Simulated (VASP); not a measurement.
## Mn: single point with revPBE

Mn:

```
Mn
1.0
     2.53394    0.00000    0.00000
    -1.26697    2.19446    0.00000
     0.00000    0.00000    8.21829
Mn
4
Direct
  0.00000 0.00000 0.00000
  0.00000 0.00000 0.50000
  0.33333 0.66667 0.25000
  0.66667 0.33333 0.75000
```

This isn't the form of Mn at room conditions, which is a 58-atom cubic cell.

```yaml
Program: VASP 6.6.1
Task: single point
Functional: revPBE
Potentials_or_basis: VASP PAW PBE potentials, release 64 (Mn_pv)
Cutoff: 520 eV
k_mesh: 16 × 16 × 5
Occupations: fermi-dirac, width 0.05 eV
Spin: collinear spin, ferrimagnetic start
Starting_moments: "[0.802, 0.802, -0.714, -0.714] μB"
```

```
Pressure                                              : -5.9 GPa
Net moment                                            : 0.09 μB per cell
Site moments                                          : Mn +1.14, -1.09 (each value once) μB
Valence electrons inside the program's atomic spheres : Mn 11.87, 11.86 (each value once)
```

Stress tensor (GPa, compression positive):
```
-6.33  0.00  0.00
 0.00 -6.33  0.00
 0.00  0.00 -5.03
```

Levels at points of the mesh, in eV from the Fermi level:
Spin up:
```csv
k point,band 24,band 25,band 26,band 27,band 28,band 29
"(0.00, 0.00, 0.00)",-0.76,-0.76,-0.25,-0.25,-0.22,-0.22
"(0.50, 0.00, 0.00)",-0.51,0.79,1.17,1.19,1.29,1.57
```
Spin down:
```tsv
k point	band 24	band 25	band 26	band 27	band 28	band 29
(0.00, 0.00, 0.00)	-0.92	-0.91	-0.23	-0.23	0.04	0.04
(0.50, 0.00, 0.00)	-0.40	0.79	1.07	1.24	1.30	1.75
```

Wall time 4.4 min on 1 thread of Intel(R) Xeon(R) 6975P-C (Granite Rapids), on a shared host, peak memory 0.32 GiB.

Caveat: the cell stands under tension; the PAW data sets were made with another functional, which shifts forces and pressure a little.
